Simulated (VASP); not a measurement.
Here is a VASP 6.6.1 calculation.

The input INCAR:

```
SYSTEM = CsMg3
PREC = Accurate ; ENCUT = 840
EDIFF = 1E-7 ; ISMEAR = 0
SIGMA = 0.1 ; LREAL = .FALSE.
LASPH = .TRUE. ; NELM = 120
ALGO = Normal ; ISIF = 3
LWAVE = .FALSE. ; LCHARG = .FALSE.
GGA = PE ; IBRION = 2
NSW = 90 ; EDIFFG = -0.04
GGA_COMPAT = .FALSE. ; NELMIN = 4
```

File KPOINTS:

```
Automatic mesh
0
G
  4 4 4
  0 0 0
```

Contents of POSCAR:

```
CsMg3
1.0
    4.6098143399      0.0000000000      0.0000000000
    0.0000000000      4.6098143399      0.0000000000
    0.0000000000      0.0000000000      4.5624318825
Cs Mg
1 3
Direct
    0.0000000000      0.0000000000      0.0000000000
    0.0000000000      0.5000000000      0.5000000000
    0.5000000000      0.0000000000      0.5000000000
    0.5000000000      0.5000000000      0.0000000000
```

Potentials or basis: VASP PAW PBE potentials, release 64 (Cs_sv, Mg_sv).

Run with:

```bash
$ cat potpaw_PBE.64/Cs_sv/POTCAR potpaw_PBE.64/Mg_sv/POTCAR > POTCAR
$ mpirun -np 1 vasp_std > vasp.out
```

Task: Estimate the relaxed cell.

Result: a = 5.347 Å, b = 5.347 Å, c = 5.266 Å, α = 90.00°, β = 90.00°, γ = 90.00°.

Task: Predict the space group after relaxing (to 0.1 Å).

Result: Pm-3m (No. 221).

Task: What does it give for the band gap on the k mesh?

Result: Zero (an odd number of electrons rules out a gap without spin polarisation).

Task: Estimate the relaxed volume.

Result: 37.64 Å³/atom.

Final structure:
```
CELL_PARAMETERS angstrom
5.34690 0.00000 0.00000
0.00000 5.34690 0.00000
0.00000 0.00000 5.26630
ATOMIC_POSITIONS crystal
Cs 0.00000 0.00000 0.00000
Mg 0.00000 0.50000 0.50000
Mg 0.50000 0.00000 0.50000
Mg 0.50000 0.50000 0.00000
```

Caveat: the volume moved by over 15 % at a fixed basis, so the end points are rough; spin-orbit coupling is left out, which moves the levels of the heavy elements.

Timing: the PBE cell relaxation behind this (4 atoms in its input) took 8.7 min of wall time on one MPI rank of Intel Xeon Platinum 8259CL (Skylake/Cascade Lake). The host was shared, so the time is rough.
